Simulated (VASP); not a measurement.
Ti3Se, 4 atoms in the cell. Symmetry: P3m1, No. 156, trigonal system. Conventional cell: a = 3.197 Å, b = 3.197 Å, c = 7.943 Å, α = 90.00°, β = 90.00°, γ = 120.00°. Within 3.4 Å of Se (site symmetry 3m) lie 6 Ti at 2.58 Å and 6 Se at 3.20 Å. Ti (site symmetry 3m) has 12 Ti at 2.84 to 3.20 Å within 3.7 Å. Ti (site symmetry 3m) has 3 Se at 2.58 Å and 9 Ti at 2.84 to 3.20 Å within 3.4 Å. Ti (site symmetry 3m) has 3 Se at 2.58 Å and 9 Ti at 2.85 to 3.20 Å within 3.4 Å. 

| Item | Value |
| --- | --- |
| Program | VASP 6.6.1 |
| Task | single point |
| Functional | PBE |
| Potentials or basis | VASP PAW PBE potentials, release 64 (Se, Ti_sv) |
| Cutoff | 500 eV |
| k mesh | 9 × 9 × 4 |
| Occupations | fermi-dirac, width 0.05 eV |
| Spin | no spin polarisation |
| Dipole correction | no |
| Further INCAR settings | ALGO = Normal; EDIFF = 1e-06; NBANDS = 29 |

Potentials or basis: VASP PAW PBE potentials, release 64 (Se, Ti_sv).

The run is started by

```console
$ cat potpaw_PBE.64/Se/POTCAR potpaw_PBE.64/Ti_sv/POTCAR > POTCAR
$ mpirun -np 1 vasp_std > vasp.out
```

Hardware: 1 thread of Intel Xeon 8481C, with other jobs on the host.

Question: How long does it take, and how much memory?

Answer: Wall time 2.2 min on 1 thread of Intel Xeon 8481C, on a shared host, peak memory 0.22 GiB. Counts: scf iterations 16, k points 43.
